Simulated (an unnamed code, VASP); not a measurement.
**Two plane-wave programs on ZnO**

POSCAR

```
ZnO
1.0
    1.5078307840      0.8705465090      2.4620500255
   -1.5078307840      0.8705465090      2.4620500255
    0.0000000000     -1.7410930181      2.4620500255
Zn O
1 1
Direct
    0.0000000000      0.0000000000      0.0000000000
    0.5000000000      0.5000000000      0.5000000000
```

Contents of INCAR.step1:

```
ALGO     = Normal         # electronic algorithm
EDIFF    = 1E-4           # SCF threshold, eV
ENCUT    = 600            # plane-wave cutoff, eV
GGA      = PE             # functional
ISMEAR   = 0              # smearing method
LASPH    = True           # aspherical terms in the spheres
LCHARG   = False          # write CHGCAR
LREAL    = False          # projectors in reciprocal space
LWAVE    = True           # write WAVECAR
NELM     = 60             # most SCF steps
PREC     = Accurate       # precision mode
SIGMA    = 0.02           # smearing width, eV
```

The input INCAR.step2:

```
ALGO     = Normal         # electronic algorithm
EDIFF    = 1E-7           # SCF threshold, eV
EDIFFG   = -0.01          # ionic threshold
ENCUT    = 600            # plane-wave cutoff, eV
IBRION   = 2              # ionic algorithm
ISIF     = 3              # what is computed and relaxed
ISMEAR   = 0              # smearing method
ISTART   = 1            
LASPH    = True           # aspherical terms in the spheres
LCHARG   = False          # write CHGCAR
LMIXTAU  = True         
LREAL    = False          # projectors in reciprocal space
LWAVE    = False          # write WAVECAR
METAGGA  = R2SCAN         # meta-GGA
NELM     = 60             # most SCF steps
NSW      = 80             # ionic steps
PREC     = Accurate       # precision mode
SIGMA    = 0.02           # smearing width, eV
```

The input KPOINTS:

```
k-points
0
Gamma
  12 12 12
```

Input for the unnamed code:

```yaml
crystal:
  lattice:
    - [1.507830784, 0.870546509, 2.4620500255]
    - [-1.507830784, 0.870546509, 2.4620500255]
    - [0.0, -1.7410930181, 2.4620500255]
  atoms:
    - { symbol: Zn, position: [0.0, 0.0, 0.0] }
    - { symbol: O, position: [0.5, 0.5, 0.5] }
basis:
  ecutwfc: 500
kpoints:
  mp_grid: { grid: [12, 12, 12] }
hamiltonian:
  xc: r2scan
scf:
  occupations: { method: gaussian, width: 0.02 }
output:
  forces: true
  stress: true
  eigenvalues: true
relax:
  adjacent_minimum: "off"
  f_tol: 0.01
  max_steps: 60
  cell: { stress_tol: 0.1 }
```

Alike in both runs: task relaxation of cell and atoms; functional r2SCAN; k mesh 12 × 12 × 12; occupations gaussian, width 0.02 eV; no spin polarisation.

|  | VASP | unnamed code |
| --- | --- | --- |
| version | VASP 6.6.1 | unnamed code |
| potentials or method | VASP PAW PBE potentials, release 64 (Zn, O) | scalar-relativistic, plane waves, PAW |
| plane-wave cutoff (eV) | 600 | 500 |
| valence electrons in the cell | 18 | 18 |

```csv
,VASP,unnamed code,unnamed code less VASP
"gap on the k mesh at the Fermi level, each at its own relaxed structure (eV)",1.52,1.57,+0.049
relaxed volume (Å³/atom),9.77,9.71,-0.059
relaxed length of the cell vector where the two differ most in proportion (Å),3.024,3.018,-0.0060
```

VASP's potentials were made for PBE, not for r2SCAN.

Run times:

|  | unnamed code | VASP |
| --- | --- | --- |
| wall time | 29 s | not given |
| run on | 1 thread | 1 core |
| processor | Arm Neoverse V1 | AMD EPYC 9R45 (Zen 5) |
| launch command | `dft run input.yaml --threads 1 --pin off --max-ram 2560MiB --backend cpu --events-out ev --progress --plain --runs-dir out` | `mpirun -np 1 vasp_std > vasp.out` |

Each run was timed once on a shared host, so it is rough. The unnamed code's time covers its whole relaxation, of 4 steps. The unnamed code was a development build.
